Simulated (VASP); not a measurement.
Crystal: Ta.

```
Ta
1.0
    -1.65128    1.65128    1.65128
     1.65128   -1.65128    1.65128
     1.65128    1.65128   -1.65128
Ta
1
Direct
  0.00000 0.00000 0.00000
```

Base run:

```yaml
Program: VASP 6.6.1
Functional: PBE
Potentials_or_basis: VASP PAW PBE potentials, release 64 (Ta_pv)
Cutoff: 500 eV
k_mesh: 12 × 12 × 12
Occupations: fermi-dirac, width 0.05 eV
Spin: collinear spin
Starting_moments: "[0.5] μB"
Fixed_moment: 0.5 μB
```

Its results: pressure 4.3 GPa; site moments Ta +0.33 μB.

Task: The run is repeated on the same cell with these changes: fixed moment from 0.5 μB to 0.35 μB; moments at the start from [0.5] to [0.35]. What comes out?

Result: Pressure 3.6 GPa; site moments Ta +0.22 μB.

Caveats: the cell stands under pressure; the total moment is fixed, so each spin has its own Fermi level and the state may be an excited one.

Run times: of two timed runs behind this (PBE single point), the shorter needed 28 s of wall time and the longer 35 s, on one MPI rank of Intel Xeon 8481C. Launch command: `mpirun -np 1 vasp_std > vasp.out`. The hosts were shared with other jobs, which can slow a run.
